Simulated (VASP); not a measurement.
A run of VASP 6.6.1 is set up as follows.

File INCAR:

```
SYSTEM = MgF2
ALGO     = Normal         ! electronic algorithm
EDIFF    = 1E-6           ! SCF threshold, eV
ENCUT    = 840            ! plane-wave cutoff, eV
GGA      = PE             ! functional
GGA_COMPAT= .FALSE.      
ISIF     = 2              ! what is computed and relaxed
ISMEAR   = 0              ! smearing method
LASPH    = .TRUE.         ! aspherical terms in the spheres
LCHARG   = .FALSE.        ! write CHGCAR
LREAL    = .FALSE.        ! projectors in reciprocal space
LWAVE    = .FALSE.        ! write WAVECAR
NBANDS   = 33             ! bands
NELM     = 120            ! most SCF steps
PREC     = Accurate       ! precision mode
SIGMA    = 0.01           ! smearing width, eV
```

Contents of KPOINTS:

```
k-points
0
G
  4 4 8
  0 0 0
```

POSCAR

```
MgF2
1.0
    4.6017036700      0.0000000000      0.0000000000
    0.0000000000      4.6017036700      0.0000000000
    0.0000000000      0.0000000000      3.0299245632
Mg F
2 4
Direct
    0.0000000000      0.0000000000      0.0000000000
    0.5000000000      0.5000000000      0.5000000000
    0.3035644552      0.3035644552      0.0000000000
    0.1964355448      0.8035644552      0.5000000000
    0.6964355448      0.6964355448      0.0000000000
    0.8035644552      0.1964355448      0.5000000000
```

Potentials or basis: VASP PAW PBE potentials, release 64 (Mg_sv, F).

Run with:

```bash
$ cat potpaw_PBE.64/Mg_sv/POTCAR potpaw_PBE.64/F/POTCAR > POTCAR
$ mpirun -np 1 vasp_std > vasp.out
```

Task: What does it give for the pressure?

Result: 6.7 GPa.

Task: Estimate the band gap on the k mesh.

Result: 7.25 eV.

Task: What does it give for the largest force?

Result: 0.113 eV/Å.

Forces on the atoms (eV/Å):
```
Mg   0.000  0.000  0.000
Mg   0.000  0.000  0.000
F   -0.080 -0.080  0.000
F    0.080 -0.080  0.000
F    0.080  0.080  0.000
F   -0.080  0.080  0.000
```

Caveat: the cell stands under pressure. A k mesh can miss the band edges.

Cost: the PBE single point behind this (6 atoms in its input) took 1.8 min of wall time on one MPI rank of Intel Xeon Platinum 8259CL (Skylake/Cascade Lake). The host was shared with other jobs, which can slow a run.
